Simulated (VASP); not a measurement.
Wanted: the native input for a VASP 6.6.1 run.

```yaml
Task: single point
Functional: PBE
Dispersion: D3(BJ)
Potentials_or_basis: VASP PAW PBE potentials, release 64 (Hf_pv, Te, H)
Cutoff: 400 eV
k_mesh: 9 × 9 × 1
Occupations: gaussian, width 0.1 eV
Spin: collinear spin
Starting_moments: "[0.0, 0.0, 0.0, 1.0] μB"
Dipole_correction: yes
Further_INCAR_settings: ALGO = Normal; EDIFF = 1e-06; NBANDS = 24; NELMDL = -8
```

The structure of HfTe2H lies in POSCAR:

```
HfTe2H
1.0
    3.9048266016      0.0000000000      0.0000000000
   -1.9524133008      3.3816790344      0.0000000000
    0.0000000000      0.0000000000     20.8899903394
Hf Te H
1 2 1
Direct
    0.0000000000      0.0000000000      0.2774053542
    0.3333333333      0.6666666667      0.3633314432
    0.6666666667      0.3333333333      0.1914792652
    0.5000000000      1.3333333333      0.4830059840
```

The input as run:

INCAR

```
  PREC = Accurate
  ENCUT = 400
  EDIFF = 1E-6
  ISMEAR = 0
  SIGMA = 0.1
  LREAL = F
  LASPH = T
  NELM = 200
  ALGO = Normal
  ISIF = 2
  LWAVE = F
  LCHARG = F
  ISPIN = 2
  MAGMOM = 0 0 0 1
  LORBIT = 11
  LMAXMIX = 4
  LDIPOL = T
  IDIPOL = 3
  DIPOL = 0.5 0.5 0.329
  GGA = PE
  IVDW = 12
  NBANDS = 24
  GGA_COMPAT = F
  NELMDL = -8
```

KPOINTS

```
regular mesh
0
Gamma
  9 9 1
```

Potentials or basis: VASP PAW PBE potentials, release 64 (Hf_pv, Te, H).

The run is started by

```console
$ cat potpaw_PBE.64/Hf_pv/POTCAR potpaw_PBE.64/Te/POTCAR potpaw_PBE.64/H/POTCAR > POTCAR
$ mpirun -np 1 vasp_std > vasp.out
```

It gave:

```yaml
Largest_force: 0.090 eV/Å
Band_gap_on_the_k_mesh: zero (filled and empty bands overlap)
Net_moment: 0.98 μB per cell
Site_moments: Hf +0.02; Te +0.01; H +0.37 μB
Valence_electrons_inside_the_program's_atomic_spheres: Hf 8.17; Te 3.45, 3.46; H 0.38
Dispersion_energy_per_atom: -0.246 eV
```

Caveat: spin-orbit coupling is left out, which moves the levels of the heavy elements.

It took 13 min on 1 thread of AMD EPYC 9R45 (Zen 5), with other jobs on the host, peak memory 0.55 GiB.
